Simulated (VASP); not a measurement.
# KZnF3 in VASP: notebook

The runs below take KZnF3 through single point, with PBE.

Program: VASP 6.6.1. These are calculated values, not measurements. Logs are shortened: lines on timing, memory, paths and dates and some standing lists are left out, and cuts for length are marked.

### 1 The cell of the first run

The typed cell holds 10 atoms: a = 5.836 Å, b = 5.836 Å, c = 4.129 Å, α = 90.00°, β = 90.00°, γ = 90.00°.

### 2 Single point, PBE

INCAR

```
PREC     = Accurate       # precision mode
ENCUT    = 520            # plane-wave cutoff, eV
EDIFF    = 1E-7           # SCF threshold, eV
ISMEAR   = 0              # smearing method
SIGMA    = 0.1            # smearing width, eV
LREAL    = F              # projectors in reciprocal space
LASPH    = T              # aspherical terms in the spheres
NELM     = 100            # most SCF steps
ALGO     = Normal         # electronic algorithm
ISIF     = 2              # what is computed and relaxed
LWAVE    = F              # write WAVECAR
LCHARG   = F              # write CHGCAR
GGA      = PE             # functional
NBANDS   = 53             # bands
```

KPOINTS

```
Automatic mesh
0
Gamma
  4 4 4
```

POSCAR

```
KZnF3
1.0
    5.8358467237      0.0000000000      0.0000000000
    0.0000000000      5.8358467237      0.0000000000
    0.0000000000      0.0000000000      4.1288897757
K Zn F
2 2 6
Direct
    0.0000000000      0.0000000000      0.0000000000
    0.5000000000      0.5000000000      0.0000000000
    0.5000000000      0.0000000000      0.5000393406
    0.0000000000      0.5000000000      0.4999606594
    0.2500000000      0.2500000000      0.5000000000
    0.7500000000      0.7500000000      0.5000000000
    0.2500000000      0.7500000000      0.5000000000
    0.7500000000      0.2500000000      0.5000000000
    0.5000000000      0.0000000000      1.0000461550
    0.0000000000      0.5000000000     -0.0000461550
```

Potentials or basis: VASP PAW PBE potentials, release 64 (K_sv, Zn, F).

Command:

```bash
cat potpaw_PBE.64/K_sv/POTCAR potpaw_PBE.64/Zn/POTCAR potpaw_PBE.64/F/POTCAR > POTCAR
mpirun -np 1 vasp_std > vasp.out
```

OUTCAR:

```text
PREC = Accurate
   ENCUT = 520
   EDIFF = 1E-7
   ISMEAR = 0
   LREAL = F
   LASPH = T
   NELM = 100
   ISIF = 2
   GGA = PE

 ion  position               nearest neighbor table
   1  0.000  0.000  0.000-
   2  0.500  0.500  0.000-
   3  0.500  0.000  0.500-   5 2.06   6 2.06   7 2.06   8 2.06   9 2.06   9 2.06
   4  0.000  0.500  0.500-   5 2.06   6 2.06   7 2.06   8 2.06  10 2.06  10 2.06
   5  0.250  0.250  0.500-   3 2.06   4 2.06
   6  0.750  0.750  0.500-   3 2.06   4 2.06
   7  0.250  0.750  0.500-   3 2.06   4 2.06
   8  0.750  0.250  0.500-   3 2.06   4 2.06
   9  0.500  0.000  0.000-   3 2.06   3 2.06
  10  0.000  0.500  1.000-   4 2.06   4 2.06

  LATTYP: Found a simple tetragonal cell.
 ALAT       =     5.8358467237
 C/A-ratio  =     0.7075048354

  Lattice vectors:

 A1 = (   5.8358467237,   0.0000000000,   0.0000000000)
 A2 = (   0.0000000000,   5.8358467237,   0.0000000000)
 A3 = (   0.0000000000,   0.0000000000,   4.1288897757)

Analysis of symmetry for initial positions (statically):
=====================================================================
 Subroutine PRICEL returns:
 Original cell was already a primitive cell.

 Routine SETGRP: Setting up the symmetry group for a
 simple tetragonal supercell.

 Subroutine GETGRP returns: Found 16 space group operations
 (whereof  8 operations were pure point group operations)
 out of a pool of 16 trial point group operations.

The static configuration has the point symmetry D_2d.
 The point group associated with its full space group is D_4h.

Analysis of symmetry for dynamics (positions and initial velocities):
=====================================================================
 Subroutine PRICEL returns:
 Original cell was already a primitive cell.

 Routine SETGRP: Setting up the symmetry group for a
 simple tetragonal supercell.

 Subroutine GETGRP returns: Found 16 space group operations
 (whereof  8 operations were pure point group operations)
 out of a pool of 16 trial point group operations.

The dynamic configuration has the point symmetry D_2d.
 The point group associated with its full space group is D_4h.

 Subroutine INISYM returns: Found 16 space group operations
 (whereof  8 operations are pure point group operations),
 and found     1 'primitive' translations

----------------------------------------------------------------------------------------

                                     Primitive cell

  volume of cell :     140.6180

  direct lattice vectors                    reciprocal lattice vectors
     5.835846724  0.000000000  0.000000000     0.171354740  0.000000000  0.000000000
     0.000000000  5.835846724  0.000000000     0.000000000  0.171354740  0.000000000
     0.000000000  0.000000000  4.128889776     0.000000000  0.000000000  0.242195858

  length of vectors
     5.835846724  5.835846724  4.128889776     0.171354740  0.171354740  0.242195858

  position of ions in fractional coordinates (direct lattice)
     0.000000000  0.000000000  0.000000000
     0.500000000  0.500000000  0.000000000
     0.500000000  0.000000000  0.500039341
     0.000000000  0.500000000  0.499960659
     0.250000000  0.250000000  0.500000000
     0.750000000  0.750000000  0.500000000
     0.250000000  0.750000000  0.500000000
     0.750000000  0.250000000  0.500000000
     0.500000000  0.000000000  0.000046155
     0.000000000  0.500000000  0.999953845

  ion indices of the primitive-cell ions
   primitive index   ion index
                 1           1
                 2           2
                 3           3
                 4           4
                 5           5
                 6           6
                 7           7
                 8           8
                 9           9
                10          10

----------------------------------------------------------------------------------------

 KPOINTS: Automatic mesh

Automatic generation of k-mesh.
 Grid dimensions read from file:
 generate k-points for:    4    4    4

 Generating k-lattice:

  Cartesian coordinates                     Fractional coordinates (reciprocal lattice)
     0.042838685  0.000000000  0.000000000     0.250000000  0.000000000  0.000000000
     0.000000000  0.042838685  0.000000000     0.000000000  0.250000000  0.000000000
     0.000000000  0.000000000  0.060548964     0.000000000  0.000000000  0.250000000

  Length of vectors
     0.042838685  0.042838685  0.060548964

  Shift w.r.t. Gamma in fractional coordinates (k-lattice)
     0.000000000  0.000000000  0.000000000

 Subroutine IBZKPT returns following result:
 ===========================================

 Found     18 irreducible k-points:

 Following reciprocal coordinates:
            Coordinates               Weight
  0.000000  0.000000  0.000000      1.000000
  0.250000  0.000000  0.000000      4.000000
  0.500000  0.000000  0.000000      2.000000
  0.250000  0.250000  0.000000      4.000000
  0.500000  0.250000  0.000000      4.000000
  0.500000  0.500000  0.000000      1.000000
[... 10 lines left out ...]
  0.500000  0.250000  0.500000      4.000000
  0.500000  0.500000  0.500000      1.000000
   k-points           NKPTS =     18   k-points in BZ     NKDIM =     18   number of bands    NBANDS=     53
   number of dos      NEDOS =    301   number of ions     NIONS =     10
   total plane-waves  NPLWV =  73728
   dimension x,y,z NGX =    48 NGY =   48 NGZ =   32
   dimension x,y,z NGXF=    96 NGYF=   96 NGZF=   64
   ions per type =               2   2   6
   NGX,Y,Z   is equivalent  to a cutoff of  13.67, 13.67, 12.88 a.u.
   NGXF,Y,Z  is equivalent  to a cutoff of  27.35, 27.35, 25.77 a.u.
 SYSTEM =  unknown system
   PREC   = accura    normal or accurate (medium, high low for compatibility)
   ISTART =      0    job   : 0-new  1-cont  2-samecut
   ICHARG =      2    charge: 1-file 2-atom 10-const
   ISPIN  =      1    spin polarized calculation?
   LNONCOLLINEAR =      F non collinear calculations
   LSORBIT =      F    spin-orbit coupling
   LASPH  =      T    aspherical Exc in radial PAW
   ENCUT  =  520.0 eV  38.22 Ry    6.18 a.u.  10.85 10.85  7.68*2*pi/ulx,y,z
   NELM   =    100;   NELMIN=  2; NELMDL= -5     # of ELM steps
   EDIFF  = 0.1E-06   stopping-criterion for ELM
   LREAL  =      F    real-space projection
   EDIFFG = 0.1E-05   stopping-criterion for IOM
   NSW    =      0    number of steps for IOM
   IBRION =     -1    ionic relax: 0-MD 1-quasi-New 2-CG
   NFREE  =      0    steps in history (QN), initial steepest desc. (CG)
   ISIF   =      2    stress and relaxation
   ISYM   =      2    0-nonsym 1-usesym 2-fastsym
   POTIM  = 0.5000    time-step for ionic-motion
   TEBEG  =    0.0;   TEEND  =   0.0 temperature during run
   PSTRESS=    0.0 pullay stress
   NELECT =      84.0000    total number of electrons
   NUPDOWN=      -1.0000    fix difference up-down
   EMIN   =  10.00;   EMAX   =-10.00  energy-range for DOS
   EFERMI =   0.00;   METHOD = LEGACY
   ISMEAR =     0;   SIGMA  =   0.10  broadening in eV -4-tet -1-fermi 0-gaus
   EFERMI_NEDOS =   21; number of points for ismear=-14 and -15
   IALGO  =     38    algorithm
   IMIX   =      4    mixing-type and parameters
     AMIX     =   0.40;   BMIX     =  1.00
     AMIX_MAG =   1.60;   BMIX_MAG =  1.00
  volume/ion in A,a.u.               =      14.06        94.89
  Fermi-wavevector in a.u.,A,eV,Ry     =   1.378757  2.605472 25.864261  1.900970
  Thomas-Fermi vector in A             =   2.503789
   LORBIT       =      0    0 simple, 1 ext, 2 COOP (PROOUT), +10 PAW based schemes
   GGA     = PE    functional components
   LHFCALC =     F    Hartree Fock is set to
   AEXX    =    0.0000 exact exchange contribution
   IVDW    =     0    specifies the selected vdW correction
   LEPSILON=     F    determine dielectric tensor
   LRPA    =     F    only Hartree local field effects (RPA)
 non-spin polarized calculation
 Gauss-broadening in eV      SIGMA  =   0.10
  energy-cutoff  :      520.00
  volume of cell :      140.62
 maximum number of plane-waves:      3848
 NGX is ok and might be reduce to    48
   NGX = 21   NGY = 21   NGZ = 15

 number of electron      83.9999949 magnetization

 Free energy of the ion-electron system (eV)
  ---------------------------------------------------
  ext. energy  EPLUGINS =         0.00000000
  ---------------------------------------------------
  free energy    TOTEN  =       -40.66394648 eV

  energy without entropy =      -40.66394648  energy(sigma->0) =      -40.66394648

 E-fermi :  -0.8351     XC(G=0):  -9.5890

 val. band max:       -1.3204804186   @ k =   0.0000   0.0000   0.5000
 cond. band min:       2.3294726529   @ k =   0.0000   0.0000   0.0000
 fundamental gap:      3.6499530715
 Fermi energy:        -0.8350818533

 k-point     1 :       0.0000    0.0000    0.0000
  band No.  band energies     occupation
      1     -28.2334      2.00000
      2     -28.2060      2.00000
      3     -22.4698      2.00000
      4     -22.1080      2.00000
      5     -22.0625      2.00000
      6     -22.0625      2.00000
[... 45 lines left out ...]
     52       9.8435      0.00000
     53       9.8467      0.00000

 k-point     2 :       0.2500    0.0000    0.0000
  band No.  band energies     occupation
      1     -28.2289      2.00000
      2     -28.2095      2.00000
      3     -22.4363      2.00000
      4     -22.2132      2.00000
      5     -22.0418      2.00000
      6     -21.9922      2.00000
[... 45 lines left out ...]
     52       9.8563      0.00000
     53       9.8981      0.00000
[... 838 lines left out ...]
     52      10.1251      0.00000
     53      10.2328      0.00000

 k-point    18 :       0.5000    0.5000    0.5000
  band No.  band energies     occupation
      1     -28.2061      2.00000
      2     -28.2061      2.00000
      3     -22.1132      2.00000
      4     -22.1132      2.00000
      5     -22.0626      2.00000
      6     -22.0626      2.00000
[... 45 lines left out ...]
     52      10.1705      0.00000
     53      10.1710      0.00000

------------------------ aborting loop because EDIFF is reached ----------------------------------------

  FORCE on cell =-STRESS in cart. coord.  units (eV):
  Direction    XX          YY          ZZ          XY          YZ          ZX
  --------------------------------------------------------------------------------------
  -------------------------------------------------------------------------------------
  Total        0.2370013      0.2370013      0.1972047      0.0000000      0.0000000      0.0000000
  in kB        2.7003518      2.7003518      2.2469156      0.0000000      0.0000000      0.0000000
  external PRESSURE =       2.5492064 kB  Pullay stress =       0.0000000 kB

 VOLUME and BASIS-vectors are now :
 -----------------------------------------------------------------------------
  energy-cutoff  :      520.00
  volume of cell :      140.62
      direct lattice vectors                 reciprocal lattice vectors
     5.835846724  0.000000000  0.000000000     0.171354740  0.000000000  0.000000000
     0.000000000  5.835846724  0.000000000     0.000000000  0.171354740  0.000000000
     0.000000000  0.000000000  4.128889776     0.000000000  0.000000000  0.242195858

 POSITION                                       TOTAL-FORCE (eV/Angst)
 -----------------------------------------------------------------------------------
      0.00000      0.00000      0.00000         0.000000     -0.000000      0.000000
      2.91792      2.91792      0.00000         0.000000      0.000000      0.000000
      2.91792      0.00000      2.06461        -0.000000      0.000000     -0.000091
      0.00000      2.91792      2.06428         0.000000      0.000000      0.000091
      1.45896      1.45896      2.06444        -0.000000     -0.000000      0.000000
      4.37689      4.37689      2.06444         0.000000      0.000000     -0.000000
      1.45896      4.37689      2.06444        -0.000000      0.000000      0.000000
      4.37689      1.45896      2.06444         0.000000     -0.000000      0.000000
      2.91792      0.00000      0.00019         0.000000      0.000000     -0.000972
      0.00000      2.91792      4.12870        -0.000000      0.000000      0.000972
 -----------------------------------------------------------------------------------
    total drift:                                0.000000      0.000000     -0.000000

  FREE ENERGIE OF THE ION-ELECTRON SYSTEM (eV)
  ---------------------------------------------------
  free  energy   TOTEN  =       -40.6639464842 eV

  energy  without entropy=      -40.6639464842  energy(sigma->0) =      -40.66394648
```

Wall time 88 s (1 thread of Intel Xeon 6975P-C (Granite Rapids), shared host); peak memory 0.32 GiB.

Results:

| Item | Value |
| --- | --- |
| Free energy | -40.6639 eV |
| Pressure | 0.3 GPa |
| Band gap on the k mesh | 3.65 eV |

### 3 Single point, PBE

INCAR

```
ALGO = Normal
EDIFF = 1E-6
ENCUT = 520
GGA = PE
ISIF = 2
ISMEAR = 0
LASPH = True
LCHARG = False
LREAL = False
LWAVE = False
NBANDS = 53
NELM = 80
PREC = Accurate
SIGMA = 0.1
```

KPOINTS

```
k-points
0
Gamma
  4 4 2
```

POSCAR

```
KZnF3
1.0
    0.0003648947      4.1292401068      0.0003940684
   -0.0009718999      0.0003964429      4.1254128725
    8.2520245369      0.0007375041     -0.0019566035
K Zn F
2 2 6
Direct
   -0.0000278865     -0.0000030456     -0.0000169058
   -0.0000224835      0.0000819161      0.5000049817
    0.5000265841      0.4999143327      0.2500005057
    0.5000005113      0.5000953252      0.7499959228
    0.4999927148      0.4999760549      0.0000016920
    0.4999818373      0.4999457208      0.5000008176
    0.0000195463      0.4998558776      0.2500309557
   -0.0000204449      0.5001370605      0.7500077690
    0.5000705202     -0.0001130320      0.2499859818
    0.4999791009      0.0001097896      0.7499882795
```

Potentials or basis: VASP PAW PBE potentials, release 64 (K_sv, Zn, F).

Command:

```bash
cat potpaw_PBE.64/K_sv/POTCAR potpaw_PBE.64/Zn/POTCAR potpaw_PBE.64/F/POTCAR > POTCAR
mpirun -np 1 vasp_std > vasp.out
```

Run time: 78 s. Hardware: 1 thread of Intel Xeon 6975P-C (Granite Rapids), shared host; peak memory 0.31 GiB.

Results (log left out):

```yaml
Free_energy: -40.6640 eV
Pressure: 0.3 GPa
Band_gap_on_the_k_mesh: 3.65 eV
```

Levels at points of the mesh, in eV from the valence-band top:
```csv
k point,band 39,band 40,band 41,band 42,band 43,band 44,band 45,band 46
"(0.00, 0.00, 0.00)",-1.54,-1.54,-1.47,-1.47,3.65,6.28,8.25,8.92
"(0.50, 0.00, 0.00)",-1.47,-1.47,-1.20,-0.01,6.28,7.78,8.24,9.80
"(0.00, 0.50, 0.00)",-1.47,-1.47,-1.20,0.00,6.29,7.79,8.25,9.81
"(0.50, 0.50, 0.00)",-1.19,-0.01,0.00,0.00,7.79,8.49,8.49,8.50
"(0.00, 0.00, 0.50)",-1.52,-1.52,-1.52,-1.52,4.74,4.74,8.97,8.97
"(0.50, 0.00, 0.50)",-1.37,-1.37,-0.59,-0.59,6.86,6.86,8.82,8.82
"(0.00, 0.50, 0.50)",-1.37,-1.37,-0.59,-0.59,6.86,6.86,8.82,8.82
"(0.50, 0.50, 0.50)",-0.88,-0.88,0.00,0.00,8.04,8.04,9.07,9.07
```
